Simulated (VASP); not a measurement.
# W3C in VASP: a series of runs

Runs on W3C. Level: PBE. Tasks: single point.

Everything below comes from runs of VASP 6.6.1. Logs are shortened: lines on timing, memory, paths and dates and some standing lists are left out, and cuts for length are marked.

## 1. The cell of the first run

The cell holds a slab with vacuum, 4 atoms: a = 2.757 Å, b = 2.757 Å, c = 19.856 Å, α = 90.00°, β = 90.00°, γ = 109.47°.

## 2. Single point, PBE

INCAR

```
PREC = Accurate
ENCUT = 520
EDIFF = 1E-6
ISMEAR = 0
SIGMA = 0.1
LREAL = False
LASPH = True
NELM = 80
ALGO = Normal
ISIF = 2
LWAVE = False
LCHARG = True
LDIPOL = True
IDIPOL = 3
DIPOL = 0.5 0.5 0.358
GGA = PE
LELF = True
LVHAR = True
LVACPOTAV = True
NBANDS = 31
```

KPOINTS

```
Automatic mesh
0
Gamma
  10 10 1
```

POSCAR

```
W3C
1.0
    2.7571643597      0.0000000000      0.0000000000
   -0.9190547866      2.5994794874      0.0000000000
    0.0000000000      0.0000000000     19.8562161029
W C
3 1
Direct
    0.5000000000      0.5000000000      0.2014482507
    0.0000000000      0.0000000000      0.3111437107
    0.5000000000      0.5000000000      0.4208362792
    0.8333333333      0.8333333333      0.4996204858
```

Potentials or basis: VASP PAW PBE potentials, release 64 (W_sv, C).

On the command line:

```console
$ cat potpaw_PBE.64/W_sv/POTCAR potpaw_PBE.64/C/POTCAR > POTCAR
$ mpirun -np 1 vasp_std > vasp.out
```

OUTCAR:

```text
PREC = Accurate
   ENCUT = 520
   EDIFF = 1E-6
   ISMEAR = 0
   LREAL = False
   LASPH = True
   NELM = 80
   ISIF = 2
   GGA = PE

 ion  position               nearest neighbor table
   1  0.500  0.500  0.201-   2 2.70   2 2.70   2 3.13   2 3.13
   2  0.000  0.000  0.311-   3 2.70   3 2.70   1 2.70   1 2.70   3 3.13   3 3.13   1 3.13   1 3.13

   3  0.500  0.500  0.421-   4 1.89   4 2.64   2 2.70   2 2.70   2 3.13   2 3.13
   4  0.833  0.833  0.500-   3 1.89   3 2.64

  LATTYP: Found a base centered orthorhombic cell.
 ALAT       =     3.1836991705
 B/A-ratio  =     1.4142135624
 C/A-ratio  =     6.2368380427

  Lattice vectors:

 A1 = (   2.7571643597,   0.0000000000,   0.0000000000)
 A2 = (  -0.9190547866,   2.5994794874,   0.0000000000)
 A3 = (   0.0000000000,   0.0000000000,  19.8562161029)

Analysis of symmetry for initial positions (statically):
=====================================================================
 Subroutine PRICEL returns:
 Original cell was already a primitive cell.

 Routine SETGRP: Setting up the symmetry group for a
 base centered orthorhombic supercell.

 Subroutine GETGRP returns: Found  2 space group operations
 (whereof  2 operations were pure point group operations)
 out of a pool of  8 trial point group operations.

The static configuration has the point symmetry C_1h.

Analysis of symmetry for dynamics (positions and initial velocities):
=====================================================================
 Subroutine PRICEL returns:
 Original cell was already a primitive cell.

 Routine SETGRP: Setting up the symmetry group for a
 base centered orthorhombic supercell.

 Subroutine GETGRP returns: Found  2 space group operations
 (whereof  2 operations were pure point group operations)
 out of a pool of  8 trial point group operations.

The dynamic configuration has the point symmetry C_1h.

 Subroutine INISYM returns: Found  2 space group operations
 (whereof  2 operations are pure point group operations),
 and found     1 'primitive' translations

----------------------------------------------------------------------------------------

                                     Primitive cell

  volume of cell :     142.3133

  direct lattice vectors                    reciprocal lattice vectors
     2.757164360  0.000000000  0.000000000     0.362691472  0.128230800  0.000000000
    -0.919054787  2.599479487  0.000000000     0.000000000  0.384692399  0.000000000
     0.000000000  0.000000000 19.856216103     0.000000000  0.000000000  0.050362063

  length of vectors
     2.757164360  2.757164360 19.856216103     0.384692399  0.384692399  0.050362063

  position of ions in fractional coordinates (direct lattice)
     0.500000000  0.500000000  0.201448251
     0.000000000  0.000000000  0.311143711
     0.500000000  0.500000000  0.420836279
     0.833333333  0.833333333  0.499620486

  ion indices of the primitive-cell ions
   primitive index   ion index
                 1           1
                 2           2
                 3           3
                 4           4

----------------------------------------------------------------------------------------

 KPOINTS: Automatic mesh

Automatic generation of k-mesh.
 Grid dimensions read from file:
 generate k-points for:   10   10    1

 Generating k-lattice:

  Cartesian coordinates                     Fractional coordinates (reciprocal lattice)
     0.036269147  0.012823080  0.000000000     0.100000000 -0.000000000  0.000000000
     0.000000000  0.038469240  0.000000000     0.000000000  0.100000000  0.000000000
     0.000000000  0.000000000  0.050362063     0.000000000  0.000000000  1.000000000

  Length of vectors
     0.038469240  0.038469240  0.050362063

  Shift w.r.t. Gamma in fractional coordinates (k-lattice)
     0.000000000  0.000000000  0.000000000

 Subroutine IBZKPT returns following result:
 ===========================================

 Found     31 irreducible k-points:

 Following reciprocal coordinates:
            Coordinates               Weight
  0.000000  0.000000  0.000000      1.000000
  0.100000  0.000000  0.000000      4.000000
  0.200000  0.000000  0.000000      4.000000
  0.300000 -0.000000  0.000000      4.000000
  0.400000 -0.000000  0.000000      4.000000
  0.500000 -0.000000  0.000000      2.000000
[... 16 lines left out ...]
  0.300000  0.300000  0.000000      2.000000
  0.400000  0.300000  0.000000      4.000000
 [... further k-points ...]
   k-points           NKPTS =     31   k-points in BZ     NKDIM =     31   number of bands    NBANDS=     31
   number of dos      NEDOS =    301   number of ions     NIONS =      4
   total plane-waves  NPLWV =  86400
   dimension x,y,z NGX =    24 NGY =   24 NGZ =  150
   dimension x,y,z NGXF=    48 NGYF=   48 NGZF=  300
   ions per type =               3   1
   NGX,Y,Z   is equivalent  to a cutoff of  14.47, 14.47, 12.56 a.u.
   NGXF,Y,Z  is equivalent  to a cutoff of  28.94, 28.94, 25.12 a.u.
 SYSTEM =  unknown system
   PREC   = accura    normal or accurate (medium, high low for compatibility)
   ISTART =      0    job   : 0-new  1-cont  2-samecut
   ICHARG =      2    charge: 1-file 2-atom 10-const
   ISPIN  =      1    spin polarized calculation?
   LNONCOLLINEAR =      F non collinear calculations
   LSORBIT =      F    spin-orbit coupling
   LASPH  =      T    aspherical Exc in radial PAW
   ENCUT  =  520.0 eV  38.22 Ry    6.18 a.u.   5.13  5.13 36.92*2*pi/ulx,y,z
   NELM   =     80;   NELMIN=  2; NELMDL= -5     # of ELM steps
   EDIFF  = 0.1E-05   stopping-criterion for ELM
   LREAL  =      F    real-space projection
   EDIFFG = 0.1E-04   stopping-criterion for IOM
   NSW    =      0    number of steps for IOM
   IBRION =     -1    ionic relax: 0-MD 1-quasi-New 2-CG
   NFREE  =      0    steps in history (QN), initial steepest desc. (CG)
   ISIF   =      2    stress and relaxation
   ISYM   =      2    0-nonsym 1-usesym 2-fastsym
   POTIM  = 0.5000    time-step for ionic-motion
   TEBEG  =    0.0;   TEEND  =   0.0 temperature during run
   PSTRESS=    0.0 pullay stress
   NELECT =      46.0000    total number of electrons
   NUPDOWN=      -1.0000    fix difference up-down
   EMIN   =  10.00;   EMAX   =-10.00  energy-range for DOS
   EFERMI =   0.00;   METHOD = LEGACY
   ISMEAR =     0;   SIGMA  =   0.10  broadening in eV -4-tet -1-fermi 0-gaus
   EFERMI_NEDOS =   21; number of points for ismear=-14 and -15
   IALGO  =     38    algorithm
   IMIX   =      4    mixing-type and parameters
     AMIX     =   0.40;   BMIX     =  1.00
     AMIX_MAG =   1.60;   BMIX_MAG =  1.00
  volume/ion in A,a.u.               =      35.58       240.09
  Fermi-wavevector in a.u.,A,eV,Ry     =   1.123515  2.123136 17.174447  1.262286
  Thomas-Fermi vector in A             =   2.260182
   LORBIT       =      0    0 simple, 1 ext, 2 COOP (PROOUT), +10 PAW based schemes
   GGA     = PE    functional components
   LHFCALC =     F    Hartree Fock is set to
   AEXX    =    0.0000 exact exchange contribution
   IVDW    =     0    specifies the selected vdW correction
   LEPSILON=     F    determine dielectric tensor
   LRPA    =     F    only Hartree local field effects (RPA)
 non-spin polarized calculation
 Gauss-broadening in eV      SIGMA  =   0.10
  energy-cutoff  :      520.00
  volume of cell :      142.31
 maximum number of plane-waves:      3862
 NGX is ok and might be reduce to    24

 dipolmoment           0.000000      0.000000     -0.058008 electrons x Angstroem

 number of electron      45.9999999 magnetization

 dipolmoment           0.000000      0.000000      0.091263 electrons x Angstroem

 Free energy of the ion-electron system (eV)
  ---------------------------------------------------
  ext. energy  EPLUGINS =         0.00000000
  ---------------------------------------------------
  free energy    TOTEN  =       -42.49765467 eV

  energy without entropy =      -42.48247162  energy(sigma->0) =      -42.49006315

 E-fermi :   0.4743     XC(G=0):  -6.1717

 val. band max:        0.4492280822   @ k =  -0.4000   0.3000   0.0000
 cond. band min:       0.5152525439   @ k =   0.1000   0.0000   0.0000
 fundamental gap:      0.0660244618
 Fermi energy:         0.4743148924

 k-point     1 :       0.0000    0.0000    0.0000
  band No.  band energies     occupation
      1     -73.7156      2.00000
      2     -73.6137      2.00000
      3     -73.4832      2.00000
      4     -38.4368      2.00000
      5     -37.9259      2.00000
      6     -37.7337      2.00000
[... 23 lines left out ...]
     30       2.8847      0.00000
     31       3.4324      0.00000

 k-point     2 :       0.1000    0.0000    0.0000
  band No.  band energies     occupation
      1     -73.7076      2.00000
      2     -73.6089      2.00000
      3     -73.4782      2.00000
      4     -38.4108      2.00000
      5     -37.9702      2.00000
      6     -37.7351      2.00000
[... 23 lines left out ...]
     30       3.0988      0.00000
     31       3.5994      0.00000

 k-point     3 :       0.2000    0.0000    0.0000
  band No.  band energies     occupation
      1     -73.6861      2.00000
      2     -73.5967      2.00000
      3     -73.4650      2.00000
      4     -38.3475      2.00000
      5     -38.1031      2.00000
      6     -37.8389      2.00000
[... 23 lines left out ...]
     30       3.3136      0.00000
     31       3.6364      0.00000

 k-point     4 :       0.3000   -0.0000    0.0000
  band No.  band energies     occupation
      1     -73.6586      2.00000
      2     -73.5826      2.00000
      3     -73.4488      2.00000
      4     -38.3285      2.00000
      5     -38.2987      2.00000
      6     -38.0186      2.00000
[... 635 lines left out ...]
     30       3.2298      0.00000
     31       4.1704      0.00000

 k-point    23 :       0.3000    0.3000    0.0000
  band No.  band energies     occupation
      1     -73.6100      2.00000
      2     -73.5521      2.00000
      3     -73.4146      2.00000
      4     -38.3209      2.00000
      5     -38.2591      2.00000
      6     -38.1473      2.00000
[... 23 lines left out ...]
     30       4.3431      0.00000
     31       4.3470      0.00000

 k-point    24 :       0.4000    0.3000    0.0000
  band No.  band energies     occupation
      1     -73.6030      2.00000
      2     -73.5368      2.00000
      3     -73.4021      2.00000
      4     -38.3638      2.00000
      5     -38.3341      2.00000
      6     -38.1787      2.00000
[... 23 lines left out ...]
     30       4.6533      0.00000
     31       5.2326      0.00000

 [... further k-points ...]

------------------------ aborting loop because EDIFF is reached ----------------------------------------

  FORCE on cell =-STRESS in cart. coord.  units (eV):
  Direction    XX          YY          ZZ          XY          YZ          ZX
  --------------------------------------------------------------------------------------
  -------------------------------------------------------------------------------------
  Total       -0.6374944     -0.5515232      2.4053898      0.1215817      2.4465392      1.7299637
  in kB       -7.1769750     -6.2091024     27.0801154      1.3687785     27.5433787     19.4761014
  external PRESSURE =       4.5646793 kB  Pullay stress =       0.0000000 kB

 VOLUME and BASIS-vectors are now :
 -----------------------------------------------------------------------------
  energy-cutoff  :      520.00
  volume of cell :      142.31
      direct lattice vectors                 reciprocal lattice vectors
     2.757164360  0.000000000  0.000000000     0.362691472  0.128230800  0.000000000
    -0.919054787  2.599479487  0.000000000     0.000000000  0.384692399  0.000000000
     0.000000000  0.000000000 19.856216103     0.000000000  0.000000000  0.050362063

 POSITION                                       TOTAL-FORCE (eV/Angst)
 -----------------------------------------------------------------------------------
      0.91905      1.29974      4.00000         0.137137      0.193941      0.047805
      0.00000      0.00000      6.17814        -0.347964     -0.492095     -1.156486
      0.91905      1.29974      8.35622        -0.792530     -1.120807      1.027327
      1.53176      2.16623      9.92057         1.003357      1.418961      0.081355
 -----------------------------------------------------------------------------------
    total drift:                               -0.000024     -0.000034      0.000341

  FREE ENERGIE OF THE ION-ELECTRON SYSTEM (eV)
  ---------------------------------------------------
  free  energy   TOTEN  =       -42.4976546699 eV

  energy  without entropy=      -42.4824716214  energy(sigma->0) =      -42.49006315

 vacuum level on the upper side and lower side of the slab         7.614         5.310
```

It took 4.9 min on 1 thread of Intel Xeon 6975P-C (Granite Rapids), shared host; peak memory 0.34 GiB.

What came out:

| Item | Value |
| --- | --- |
| Free energy | -42.4977 eV |
| Largest force | 1.740 eV/Å |
| Band gap on the k mesh | zero (bands 23 and 24 overlap by 1.42 eV) |

Forces on the atoms (eV/Å):
```
W    0.137  0.194  0.048
W   -0.348 -0.492 -1.156
W   -0.793 -1.121  1.027
C    1.003  1.419  0.081
```

Levels at points of the mesh, in eV from the Fermi level:
```csv
k point,band 20,band 21,band 22,band 23,band 24,band 25,band 26,band 27
"(0.00, 0.00, 0.00)",-1.44,-1.44,-1.17,-0.23,0.11,1.02,1.71,2.01
"(0.50, 0.00, 0.00)",-2.31,-1.29,-0.41,0.63,1.62,1.79,2.19,2.58
"(0.50, 0.50, 0.00)",-2.03,-1.28,-0.06,0.99,1.29,1.94,3.04,3.38
```

Caveat: spin-orbit coupling is left out, which moves the levels of the heavy elements.

## 3. Single point, PBE

INCAR

```
  PREC = Accurate
  ENCUT = 520
  EDIFF = 1E-6
  ISMEAR = 0
  SIGMA = 0.1
  LREAL = F
  LASPH = T
  NELM = 80
  ALGO = Normal
  ISIF = 2
  LWAVE = F
  LCHARG = F
  LDIPOL = T
  IDIPOL = 3
  DIPOL = 0.5 0.5 0.353
  GGA = PE
  NBANDS = 31
```

KPOINTS is that of step 2.

POSCAR: that of step 2 with these lines changed.

```diff
@@ -11,2 +11,2 @@
     0.5000000000      0.5000000000      0.4208362792
-    0.8333333333      0.8333333333      0.4996204858
+    0.8333333333      1.1666666667      0.4770084140
```

Potentials or basis: VASP PAW PBE potentials, release 64 (W_sv, C).

On the command line:

```console
$ cat potpaw_PBE.64/W_sv/POTCAR potpaw_PBE.64/C/POTCAR > POTCAR
$ mpirun -np 1 vasp_std > vasp.out
```

It took 7.8 min on 1 thread of Intel Xeon 6975P-C (Granite Rapids), shared host; peak memory 0.34 GiB.

It converged, with:

```yaml
Free_energy: -43.5836 eV
Largest_force: 2.503 eV/Å
Band_gap_on_the_k_mesh: zero (bands 23 and 24 overlap by 1.52 eV)
```

Forces in eV/Å, atoms in the order of the input:
```
W   -0.038  0.027  0.164
W    0.032 -0.022 -2.041
W   -1.441  1.019  1.776
C    1.447 -1.023  0.101
```

Levels at points of the mesh, in eV from the Fermi level:
```tsv
k point	band 19	band 20	band 21	band 22	band 23	band 24	band 25	band 26	band 27	band 28
(0.00, 0.00, 0.00)	-2.01	-1.67	-1.54	-1.08	-0.80	0.26	1.23	1.30	1.93	2.28
(0.50, 0.00, 0.00)	-2.80	-2.28	-1.45	-1.18	0.80	0.92	2.17	2.25	2.41	3.00
(0.50, 0.50, 0.00)	-2.37	-1.96	-1.93	0.84	1.05	1.50	1.52	2.11	4.80	5.02
```

Caveat: spin-orbit coupling is left out, which moves the levels of the heavy elements.

## 4. Single point, PBE

INCAR

```
SYSTEM = W3C
ALGO = Normal
DIPOL = 0.5 0.5 0.362
EDIFF = 1E-6
ENCUT = 520
GGA = PE
IDIPOL = 3
ISIF = 2
ISMEAR = 0
LASPH = .True.
LCHARG = .False.
LDIPOL = .True.
LREAL = .False.
LWAVE = .False.
NBANDS = 31
NELM = 80
PREC = Accurate
SIGMA = 0.1
```

KPOINTS

```
k-points
0
Gamma
  10 10 1
  0 0 0
```

POSCAR: that of step 3 with these lines changed.

```diff
@@ -11,2 +11,2 @@
     0.5000000000      0.5000000000      0.4208362792
-    0.8333333333      1.1666666667      0.4770084140
+    0.6666666667      0.6666666667      0.5140564452
```

On the command line:

```console
$ cat potpaw_PBE.64/W_sv/POTCAR potpaw_PBE.64/C/POTCAR > POTCAR
$ mpirun -np 1 vasp_std > vasp.out
```

Wall time 5.5 min (1 thread of Intel Xeon 6975P-C (Granite Rapids), shared host); peak memory 0.34 GiB.

The run converged. Its results:

| Quantity | Value |
| --- | --- |
| Free energy | -41.7597 eV |
| Largest force | 1.436 eV/Å |
| Band gap on the k mesh | zero (bands 23 and 24 overlap by 1.53 eV) |

Forces in eV/Å, atoms in the order of the input:
```
W    0.074  0.105  0.284
W   -0.181 -0.256 -1.375
W   -0.585 -0.827  1.017
C    0.692  0.978  0.074
```

Levels at points of the mesh, in eV from the Fermi level:
| k point | band 21 | band 22 | band 23 | band 24 | band 25 | band 26 |
| --- | --- | --- | --- | --- | --- | --- |
| (0.00, 0.00, 0.00) | -1.26 | -0.99 | -0.49 | 0.42 | 1.56 | 1.64 |
| (0.50, 0.00, 0.00) | -1.44 | 0.06 | 0.66 | 1.26 | 1.76 | 2.16 |
| (0.50, 0.50, 0.00) | -0.77 | -0.49 | 1.06 | 1.21 | 1.70 | 2.49 |

Caveat: spin-orbit coupling is left out, which moves the levels of the heavy elements.

## 5. Single point, PBE

INCAR

```
SYSTEM = W3C
ALGO = Normal
DIPOL = 0.5 0.5 0.360
EDIFF = 1E-6
ENCUT = 520
GGA = PE
IDIPOL = 3
ISIF = 2
ISMEAR = 0
LASPH = .True.
LCHARG = .True.
LDIPOL = .True.
LELF = .True.
LREAL = .False.
LVACPOTAV = .True.
LVHAR = .True.
LWAVE = .False.
NBANDS = 31
NELM = 100
PREC = Accurate
SIGMA = 0.1
```

KPOINTS is that of step 4.

POSCAR: that of step 4 with these lines changed.

```diff
@@ -11,2 +11,2 @@
     0.5000000000      0.5000000000      0.4208362792
-    0.6666666667      0.6666666667      0.5140564452
+    0.6666666667      1.3333333333      0.5076702003
```

On the command line:

```console
$ cat potpaw_PBE.64/W_sv/POTCAR potpaw_PBE.64/C/POTCAR > POTCAR
$ mpirun -np 1 vasp_std > vasp.out
```

It took 4.8 min on 1 thread of Intel Xeon 6975P-C (Granite Rapids), shared host; peak memory 0.34 GiB.

It converged, with:

| Item | Value |
| --- | --- |
| Free energy | -42.2230 eV |
| Largest force | 1.790 eV/Å |
| Band gap on the k mesh | zero (bands 23 and 24 overlap by 1.73 eV) |

Forces on the atoms (eV/Å):
```
W    0.025 -0.018  0.152
W   -0.217  0.153 -1.290
W   -1.183  0.837  1.051
C    1.375 -0.972  0.087
```

Levels at points of the mesh, in eV from the Fermi level:
| k point | band 21 | band 22 | band 23 | band 24 | band 25 | band 26 |
| --- | --- | --- | --- | --- | --- | --- |
| (0.00, 0.00, 0.00) | -1.17 | -0.92 | -0.68 | 0.40 | 1.48 | 1.67 |
| (0.50, 0.00, 0.00) | -1.32 | -0.13 | 0.90 | 1.73 | 2.11 | 2.20 |
| (0.50, 0.50, 0.00) | -1.19 | 0.01 | 1.30 | 1.40 | 1.47 | 2.16 |

Caveat: spin-orbit coupling is left out, which moves the levels of the heavy elements.

## 6. Summary

```tsv
cell	gap on the mesh (eV)	largest force (eV/Å)
as given, atomic positions A	none	1.74
as given, atomic positions B	none	2.50
as given, atomic positions C	none	1.44
as given, atomic positions D	none	1.79
```

Alike in all rows: task single point; level PBE; potentials or basis VASP PAW PBE potentials, release 64 (W_sv, C); no spin polarisation; k mesh 10 × 10 × 1; cutoff (eV) 520; smearing gaussian 0.1 eV.

Caveats: spin-orbit coupling is left out, which moves the levels of the heavy elements.

Total energies depend on the potentials used, so only differences within one code and one set of settings carry meaning.

The gap in the log of VASP goes by the Fermi energy; the results here count the filled bands.